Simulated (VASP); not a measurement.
**CrO2: single point with LDA+U**

Crystal: CrO2.

```
Cr O
1.0
     2.45543   -1.50523    0.00000
     2.45543    1.50523    0.00000
    -0.00242    0.00000    3.46268
Cr O
1 2
Direct
  0.00000 0.00000 0.00000
  0.68790 0.68790 0.28890
  0.31210 0.31210 0.71110
```

* Program: VASP 6.6.1
* Task: single point
* Functional: LDA
* Potentials or basis: VASP PAW LDA potentials, release 64 (Cr_sv, O)
* Cutoff: 700 eV
* k mesh: 7 × 7 × 6
* Occupations: gaussian, width 0.05 eV
* Spin: collinear spin, ferromagnetic start
* Starting moments: [2.0, 0.0, 0.0] μB
* Hubbard terms: Cr d U = 4.0 eV
* Dipole correction: no
* Further INCAR settings: ALGO = Normal; EDIFF = 1e-06; NBANDS = 24

The pressure is 5.8 GPa. The largest force is 3.630 eV/Å, the band gap on the k mesh is zero (filled and empty bands overlap) and the net moment is 2.01 μB per cell. The site moments are Cr +2.15; O -0.15 μB and the valence electrons inside the program's atomic spheres are Cr 11.58; O 4.99.

Forces on the atoms (eV/Å):
```
Cr   0.000  0.000  0.000
O   -1.215  0.000 -3.421
O    1.215  0.000  3.421
```

Stress tensor (GPa, compression positive):
```
 -0.02   0.00 -14.53
  0.00  -4.17   0.00
-14.53   0.00  21.54
```

Levels at points of the mesh, in eV from the Fermi level:
Spin up:
```csv
k point,band 12,band 13,band 14,band 15,band 16,band 17
"(0.00, 0.00, 0.00)",-1.35,-0.73,0.36,0.50,2.43,3.48
"(0.00, 0.00, 0.50)",-2.40,-2.23,-1.85,0.67,3.60,4.22
```
Spin down:
| k point | band 8 | band 9 | band 10 | band 11 | band 12 | band 13 | band 14 | band 15 | band 16 | band 17 |
| --- | --- | --- | --- | --- | --- | --- | --- | --- | --- | --- |
| (0.00, 0.00, 0.00) | -5.04 | -4.80 | -1.51 | -0.90 | 0.04 | 2.01 | 2.53 | 3.22 | 4.14 | 4.79 |
| (0.00, 0.00, 0.50) | -4.09 | -3.53 | -3.45 | -2.59 | -2.01 | 2.02 | 2.25 | 3.14 | 5.06 | 5.42 |

Eigenvalues of the final occupation matrices:
```
    site  spin  trace               eigenvalues
site 1 d     1   2.77  0.32 0.32 0.38 0.88 0.88
site 1 d     2   0.64  0.04 0.07 0.09 0.18 0.25
```

It took 6.9 min on 1 thread of Intel(R) Xeon(R) Platinum 8259CL CPU @ 2.50GHz (Skylake/Cascade Lake), with other jobs on the host, peak memory 0.23 GiB.

Caveat: the stress differs along the axes, from -4 to 22 GPa; a cell with one magnetic atom can't hold antiferromagnetic order, which such compounds often take; forces of over 1 eV/Å act on the atoms, so gaps and moduli don't describe the material at rest. The state reached can hang on the start; a lower one may exist.
